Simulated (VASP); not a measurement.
# Mg27HO27 (a cell with a defect) in VASP: further runs, part 3 of 3

VASP 6.6.1.

### Step 4. Single point, PBE

File INCAR:

```
SYSTEM = Mg27HO27
  PREC = Accurate
  ENCUT = 520
  EDIFF = 1E-6
  ISMEAR = -1
  SIGMA = 0.01
  LREAL = Auto
  LASPH = .TRUE.
  NELM = 120
  ALGO = Normal
  ISIF = 2
  LWAVE = .FALSE.
  LCHARG = .FALSE.
  GGA = PE
  NELECT = 216.0
  NBANDS = 142
  GGA_COMPAT = .FALSE.
```

File KPOINTS:

```
regular mesh
0
G
  1 1 1
  0 0 0
```

File POSCAR:

```
Mg27HO27
1.0
    0.0000000000      6.3815718500      6.3815718500
    6.3815718500      0.0000000000      6.3815718500
    6.3815718500      6.3815718500      0.0000000000
Mg O H
27 27 1
Direct
    0.0007723802      0.0003879922      0.0008540216
   -0.0003713819      0.0007306977      0.3339992168
    0.0000735712      0.0009462402      0.6679138933
    0.0000351011      0.3331270179      0.0001175259
    0.0008181370      0.3338843548      0.3343718523
    0.0007679926      0.3338812208      0.6673625402
    0.0007967473      0.6673884742      0.0008805824
    0.0032604036      0.6672527710      0.3342316831
   -0.0003925365      0.6670215583      0.6677108869
    0.3339165569      0.0007307761     -0.0002898189
    0.3201200344      0.0231698402      0.3202018324
    0.3271526278      0.0058747282      0.6728585215
    0.3342898976      0.3338838847      0.0009004051
    0.3341526273      0.3363545926      0.3342356789
    0.3339025322      0.3327288402      0.6677166849
    0.3341491799      0.6672530060      0.0033435336
    0.3353410492      0.6684481661      0.3354248844
    0.3200296961      0.6531786522      0.6902563512
    0.6678332706      0.0009450650      0.0001551342
    0.6727778988      0.0058746498      0.3272340340
    0.6673123174      0.0004366479      0.6673941154
    0.6672808205      0.3338817693      0.0008493989
    0.6676343384      0.3327289185      0.3339851921
    0.6678254355      0.3332094427      0.6679084872
    0.6676289322      0.6670217150     -0.0003105818
    0.6901735346      0.6531787306      0.3201120426
    0.6727564307      0.6602845818      0.6728380720
    0.1646994698      0.1700837232      0.1647815812
    0.1682012716      0.1675954647      0.4997916775
    0.1666748452      0.1672054354      0.8341898556
    0.1674918069      0.5005904619      0.1675731348
    0.1682586242      0.5013640174      0.5017056260
    0.1646651522      0.4977699186      0.8371060650
    0.1682605047      0.8347235799      0.1683440264
    0.1739572203      0.8346569819      0.5016611229
    0.1681910077      0.8328018747      0.8345865447
    0.4997100362      0.1675954647      0.1682822861
    0.5006178846      0.1653034746      0.5007003094
    0.4999003498      0.1673275840      0.8342850516
    0.5016232012      0.5013643308      0.1683418326
    0.5015548011      0.5071286630      0.5016367558
    0.4996846506      0.5013144998      0.8345811385
    0.5015784630      0.8346570602      0.1740389400
    0.5013640957      0.8344976951      0.5014474608
    0.5006118516      0.8337315046      0.8322654081
    0.8341078225      0.1672056705      0.1667573483
    0.8342021566      0.1673282108      0.4999826179
    0.8340382472      0.1671542725      0.8341205153
    0.8370218381      0.4977703103      0.1647485956
    0.8344985570      0.5013123060      0.4997686424
    0.8340946596      0.4997897187      0.8341766143
    0.8345045900      0.8328031283      0.1682718655
    0.8321845503      0.8337315046      0.5006949032
    0.8342068577      0.8330127945      0.8342881856
    0.4572310817      0.7900556663      0.4573180509
```

Potentials or basis: VASP PAW PBE potentials, release 64 (Mg, O, H).

Started as:

```
$ cat potpaw_PBE.64/Mg/POTCAR potpaw_PBE.64/O/POTCAR potpaw_PBE.64/H/POTCAR > POTCAR
$ mpirun -np 1 vasp_gam > vasp.out
```

OUTCAR:

```text
SYSTEM = Mg27HO27
   PREC = Accurate
   ENCUT = 520
   EDIFF = 1E-6
   ISMEAR = -1
   LREAL = Auto
   LASPH = .TRUE.
   NELM = 120
   ISIF = 2
   GGA = PE
   NELECT = 216.0

 ion  position               nearest neighbor table
   1  0.001  0.000  0.001-  30 2.12  46 2.12  48 2.13  52 2.13  36 2.13  34 2.14  20 2.95  12 2.95
                             4 3.00  10 3.00   2 3.00   7 3.01  19 3.01   3 3.01  16 3.01   8 3.01
   2  1.000  0.001  0.334-  34 2.12  47 2.12  46 2.12  53 2.13  28 2.13  35 2.18  11 2.94  20 2.96
                             8 2.99  23 3.00   1 3.00  21 3.00   4 3.01   9 3.01   5 3.01  17 3.01
   3  0.000  0.001  0.668-  48 2.12  35 2.12  54 2.13  47 2.13  29 2.14  36 2.14  12 3.00  19 3.00
                            24 3.00   6 3.01   1 3.01   5 3.01   7 3.01  21 3.01   2 3.02   9 3.02
   4  0.000  0.333  0.000-  33 2.10  49 2.10  28 2.10  46 2.12  30 2.12  51 2.12   1 3.00  22 3.00
                             6 3.00  15 3.01  23 3.01  10 3.01   2 3.01  25 3.01   9 3.01   7 3.02
   5  0.001  0.334  0.334-  29 2.12  50 2.12  47 2.13  31 2.13  28 2.13  49 2.13  26 2.84  11 2.84
                             6 3.00   3 3.01  24 3.01  13 3.01   7 3.01   2 3.01  23 3.01  14 3.02
   6  0.001  0.334  0.667-  51 2.12  30 2.12  48 2.13  29 2.13  50 2.13  32 2.14  12 2.95  27 2.95
                             4 3.00   9 3.00  15 3.00   5 3.00  24 3.01   3 3.01   8 3.01  14 3.01
   7  0.001  0.667  0.001-  52 2.12  36 2.12  54 2.13  31 2.13  49 2.13  33 2.13  26 2.84  18 2.84
                             1 3.01  19 3.01   3 3.01   5 3.01  13 3.01  25 3.01   9 3.01   8 3.02
   8  0.003  0.667  0.334-  34 2.12  32 2.12  53 2.13  31 2.13  50 2.14  52 2.14  26 2.96  16 2.99
                            14 2.99   9 2.99   2 2.99   6 3.01   1 3.01  17 3.01   7 3.02   5 3.02
   9  1.000  0.667  0.668-  32 2.12  54 2.12  51 2.12  53 2.13  33 2.13  35 2.18  18 2.94  27 2.96
[... 38 lines left out ...]
  29  0.168  0.168  0.500-  11 2.08  12 2.12   5 2.12   6 2.13  14 2.14   3 2.14
  30  0.167  0.167  0.834-  12 2.06   4 2.12   1 2.12   6 2.12  15 2.12  10 2.12
  31  0.167  0.501  0.168-  16 2.13   8 2.13  14 2.13  13 2.13   5 2.13   7 2.13
  32  0.168  0.501  0.502-  15 2.12   9 2.12   8 2.12  14 2.12  17 2.13   6 2.14
  33  0.165  0.498  0.837-  18 1.98   4 2.10   7 2.13  13 2.13  15 2.13   9 2.13
[... 8 lines left out ...]
  42  0.500  0.501  0.835-  18 2.08  27 2.12  13 2.12  22 2.13  16 2.14  24 2.14
  43  0.502  0.835  0.174-  17 2.12  19 2.12  11 2.15  26 2.15  25 2.18  10 2.18
  44  0.501  0.834  0.501-  55 0.98  27 2.19  12 2.19  20 2.19  11 2.31  18 2.32  26 2.32
  45  0.501  0.834  0.832-  16 2.13  12 2.13  27 2.13  21 2.13  25 2.13  10 2.13
  46  0.834  0.167  0.167-  20 2.06   4 2.12   1 2.12  22 2.12  23 2.12   2 2.12
  47  0.834  0.167  0.500-  23 2.12   2 2.12   5 2.13  21 2.13   3 2.13  24 2.13
  48  0.834  0.167  0.834-  19 2.12   3 2.12  24 2.12  22 2.13   6 2.13   1 2.13
  49  0.837  0.498  0.165-  26 1.98   4 2.10   7 2.13   5 2.13  23 2.13  25 2.13
  50  0.834  0.501  0.500-  26 2.08  27 2.12   5 2.12   6 2.13   8 2.14  24 2.14
  51  0.834  0.500  0.834-  27 2.06   4 2.12  22 2.12   6 2.12   9 2.12  25 2.12
  52  0.835  0.833  0.168-  26 2.08  20 2.12   7 2.12   1 2.13   8 2.14  19 2.14
  53  0.832  0.834  0.501-   8 2.13  20 2.13  27 2.13  21 2.13   9 2.13   2 2.13
  54  0.834  0.833  0.834-   9 2.12  25 2.12   7 2.13  21 2.13  19 2.13   3 2.13
  55  0.457  0.790  0.457-  44 0.98  18 1.95  26 1.95  11 1.95

  LATTYP: Found a face centered cubic cell.
 ALAT       =    12.7631437000

  Lattice vectors:

 A1 = (   0.0000000000,   6.3815718500,   6.3815718500)
 A2 = (   6.3815718500,   0.0000000000,   6.3815718500)
 A3 = (   6.3815718500,   6.3815718500,   0.0000000000)

Analysis of symmetry for initial positions (statically):
=====================================================================
 Subroutine PRICEL returns:
 Original cell was already a primitive cell.

 Routine SETGRP: Setting up the symmetry group for a
 face centered cubic supercell.

 Subroutine GETGRP returns: Found  2 space group operations
 (whereof  1 operations were pure point group operations)
 out of a pool of 48 trial point group operations.

The static configuration has the point symmetry C_1 .
[... 190 lines left out ...]
   ICHARG =      2    charge: 1-file 2-atom 10-const
   ISPIN  =      1    spin polarized calculation?
   LNONCOLLINEAR =      F non collinear calculations
   LSORBIT =      F    spin-orbit coupling
   LASPH  =      T    aspherical Exc in radial PAW
   ENCUT  =  520.0 eV  38.22 Ry    6.18 a.u.  16.78 16.78 16.78*2*pi/ulx,y,z
   NELM   =    120;   NELMIN=  2; NELMDL= -5     # of ELM steps
   EDIFF  = 0.1E-05   stopping-criterion for ELM
   LREAL  =      T    real-space projection
   EDIFFG = 0.1E-04   stopping-criterion for IOM
   NSW    =      0    number of steps for IOM
   IBRION =     -1    ionic relax: 0-MD 1-quasi-New 2-CG
   NFREE  =      0    steps in history (QN), initial steepest desc. (CG)
   ISIF   =      2    stress and relaxation
   ISYM   =      2    0-nonsym 1-usesym 2-fastsym
   POTIM  = 0.5000    time-step for ionic-motion
   TEBEG  =    0.0;   TEEND  =   0.0 temperature during run
   PSTRESS=    0.0 pullay stress
   NELECT =     216.0000    total number of electrons
   NUPDOWN=      -1.0000    fix difference up-down
   EMIN   =  10.00;   EMAX   =-10.00  energy-range for DOS
   EFERMI =   0.00;   METHOD = LEGACY
   ISMEAR =    -1;   SIGMA  =   0.01  broadening in eV -4-tet -1-fermi 0-gaus
   EFERMI_NEDOS =   21; number of points for ismear=-14 and -15
   IALGO  =     38    algorithm
   IMIX   =      4    mixing-type and parameters
     AMIX     =   0.40;   BMIX     =  1.00
     AMIX_MAG =   1.60;   BMIX_MAG =  1.00
  volume/ion in A,a.u.               =       9.45        63.77
  Fermi-wavevector in a.u.,A,eV,Ry     =   1.221673  2.308628 20.306500  1.492486
  Thomas-Fermi vector in A             =   2.356847
   LORBIT       =      0    0 simple, 1 ext, 2 COOP (PROOUT), +10 PAW based schemes
   GGA     = PE    functional components
   LHFCALC =     F    Hartree Fock is set to
   AEXX    =    0.0000 exact exchange contribution
   IVDW    =     0    specifies the selected vdW correction
   LEPSILON=     F    determine dielectric tensor
   LRPA    =     F    only Hartree local field effects (RPA)
 non-spin polarized calculation
  energy-cutoff  :      520.00
  volume of cell :      519.77
 maximum number of plane-waves:      7034
 NGX is ok and might be reduce to    70

 number of electron     215.9999990 magnetization

 Free energy of the ion-electron system (eV)
  ---------------------------------------------------
  ext. energy  EPLUGINS =         0.00000000
  ---------------------------------------------------
  free energy    TOTEN  =      -326.13610649 eV

  energy without entropy =     -326.13610649  energy(sigma->0) =     -326.13610649

 E-fermi :   3.3967     XC(G=0): -10.9128

 val. band max:        3.0759228438   @ k =   0.0000   0.0000   0.0000
 cond. band min:       7.3531679270   @ k =   0.0000   0.0000   0.0000
 fundamental gap:      4.2772450831
 Fermi energy:         3.3966966885

 k-point     1 :       0.0000    0.0000    0.0000
  band No.  band energies     occupation
      1     -16.6946      2.00000
      2     -13.9598      2.00000
      3     -13.2091      2.00000
      4     -13.2027      2.00000
      5     -13.2024      2.00000
      6     -13.1220      2.00000
[... 112 lines left out ...]
    119      11.8723      0.00000
    120      11.8726      0.00000
 [bands above 120 left out]

------------------------ aborting loop because EDIFF is reached ----------------------------------------

  FORCE on cell =-STRESS in cart. coord.  units (eV):
  Direction    XX          YY          ZZ          XY          YZ          ZX
  --------------------------------------------------------------------------------------
  -------------------------------------------------------------------------------------
  Total       -4.2958685     -4.3161128     -4.2958685     -1.7518444     -1.7518444     -1.7712701
  in kB      -13.2418473    -13.3042495    -13.2418473     -5.3999923     -5.3999922     -5.4598710
  external PRESSURE =     -13.2626480 kB  Pullay stress =       0.0000000 kB

 VOLUME and BASIS-vectors are now :
 -----------------------------------------------------------------------------
  energy-cutoff  :      520.00
  volume of cell :      519.77
      direct lattice vectors                 reciprocal lattice vectors
     0.000000000  6.381571850  6.381571850    -0.078350603  0.078350603  0.078350603
     6.381571850  0.000000000  6.381571850     0.078350603 -0.078350603  0.078350603
     6.381571850  6.381571850  0.000000000     0.078350603  0.078350603 -0.078350603

 POSITION                                       TOTAL-FORCE (eV/Angst)
 -----------------------------------------------------------------------------------
      0.00793      0.01038      0.00740         0.005097      0.000616      0.005097
      2.13610      8.51064      6.38386        -0.000028     -0.009240      0.004279
      4.26838      4.26281      0.00651         0.005492     -0.000546     -0.001379
      2.12662      0.00097      2.12610        -0.000775     -0.000120     -0.000775
      4.26452      2.13904      2.13593        -0.005254     -0.004778      0.000610
      6.38951      4.26372      2.13559         0.003949      0.004386     -0.000404
[... 47 lines left out ...]
     10.64000     10.64762     10.63948        -0.000785     -0.004187     -0.000785
      7.96021      5.83626      7.95965        -0.072502     -0.074008     -0.072502
 -----------------------------------------------------------------------------------
    total drift:                                0.477298      0.005757     -0.463413

  FREE ENERGIE OF THE ION-ELECTRON SYSTEM (eV)
  ---------------------------------------------------
  free  energy   TOTEN  =      -326.1361064857 eV

  energy  without entropy=     -326.1361064857  energy(sigma->0) =     -326.13610649
```

It took 7 min on 1 thread of Intel Xeon 8481C, shared host; peak memory 0.68 GiB.

What came out:

```yaml
Free_energy: -326.1361 eV
Largest_force: 0.130 eV/Å
```

Forces on the atoms (eV/Å):
```
Mg   0.005  0.001  0.005
Mg   0.000 -0.009  0.004
Mg   0.005 -0.001 -0.001
Mg  -0.001  0.000 -0.001
Mg  -0.005 -0.005  0.001
Mg   0.004  0.004  0.000
Mg  -0.004  0.000 -0.004
Mg  -0.001  0.001  0.001
Mg   0.000  0.004 -0.009
Mg   0.004 -0.009  0.000
Mg   0.005 -0.018  0.005
Mg   0.005  0.003  0.002
Mg   0.001 -0.005 -0.005
Mg   0.001  0.002  0.001
Mg   0.003  0.000 -0.008
Mg   0.001  0.001 -0.001
Mg  -0.006 -0.005 -0.006
Mg   0.005  0.007 -0.019
Mg  -0.001 -0.001  0.005
Mg   0.002  0.003  0.005
Mg   0.001  0.000  0.001
Mg   0.000  0.004  0.004
Mg  -0.008  0.000  0.003
Mg  -0.001  0.005 -0.001
Mg  -0.009  0.004  0.000
Mg  -0.019  0.007  0.005
Mg   0.003  0.004  0.003
O   -0.001 -0.002 -0.001
O   -0.004  0.001  0.001
O    0.000 -0.002  0.005
O    0.000  0.005  0.000
O   -0.003 -0.001  0.005
O   -0.001 -0.001 -0.001
O   -0.001  0.005 -0.001
O   -0.001  0.005  0.006
O   -0.007  0.000  0.004
O    0.001  0.001 -0.004
O    0.000  0.001  0.000
O   -0.001  0.001  0.002
O    0.005 -0.001 -0.003
O    0.004 -0.001  0.004
O   -0.001 -0.001  0.003
O    0.006  0.005 -0.001
O    0.075  0.076  0.075
O   -0.001  0.001  0.001
O    0.005 -0.002  0.000
O    0.002  0.001 -0.001
O   -0.002 -0.006 -0.002
O   -0.001 -0.001 -0.001
O    0.003 -0.001 -0.001
O    0.001 -0.002  0.001
O    0.004  0.000 -0.007
O    0.001  0.001 -0.001
O   -0.001 -0.004 -0.001
H   -0.073 -0.074 -0.073
```

Levels at points of the mesh, in eV from the Fermi level:
```
           k point  band 106  band 107  band 108  band 109  band 110  band 111
(0.00, 0.00, 0.00)     -0.34     -0.32     -0.32      3.96      6.11      7.02
```

Caveat: the k points lie up to 0.85 Å⁻¹ apart, too coarse for converged energies, forces and pressures; the cell carries a net charge on a neutralising background, which shifts energy and pressure; the cell is charged against a uniform background, so pressure and absolute levels hang on convention.
